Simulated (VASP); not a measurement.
The system is Ta.

```
Ta
1.0
    -1.66045    1.66045    1.66045
     1.66045   -1.66045    1.66045
     1.66045    1.66045   -1.66045
Ta
1
Direct
  0.00000 0.00000 0.00000
```

Base run:

```yaml
Program: VASP 6.6.1
Functional: LDA
Potentials_or_basis: VASP PAW LDA potentials, release 64 (Ta_pv)
Cutoff: 400 eV
k_mesh: 16 × 16 × 16
Occupations: fermi-dirac, width 0.08 eV
Spin: no spin polarisation
```

Its results: band gap on the k mesh zero (an odd number of electrons rules out a gap without spin polarisation); pressure -11.1 GPa.

Q: The run is repeated on the same cell with these changes: functional from LDA to r2SCAN; potentials or basis from VASP PAW LDA potentials, release 64 (Ta_pv) to VASP PAW PBE potentials, release 64 (Ta_pv); cutoff from 400 eV to 440 eV. What comes out?

A: Band gap on the k mesh zero (an odd number of electrons rules out a gap without spin polarisation); pressure -1.9 GPa.

Caveats: spin-orbit coupling is left out, which moves the levels of the heavy elements; the cell stands under tension (at least some runs); the PAW data sets were made with another functional, which shifts forces and pressure a little (at least some runs).

Of two timed runs behind this, the shorter needed 11 s of wall time and the longer 2 min, on one MPI rank of Intel Xeon 8481C. Launch command: `mpirun -np 1 vasp_std > vasp.out`. The hosts were shared, so the times are rough.
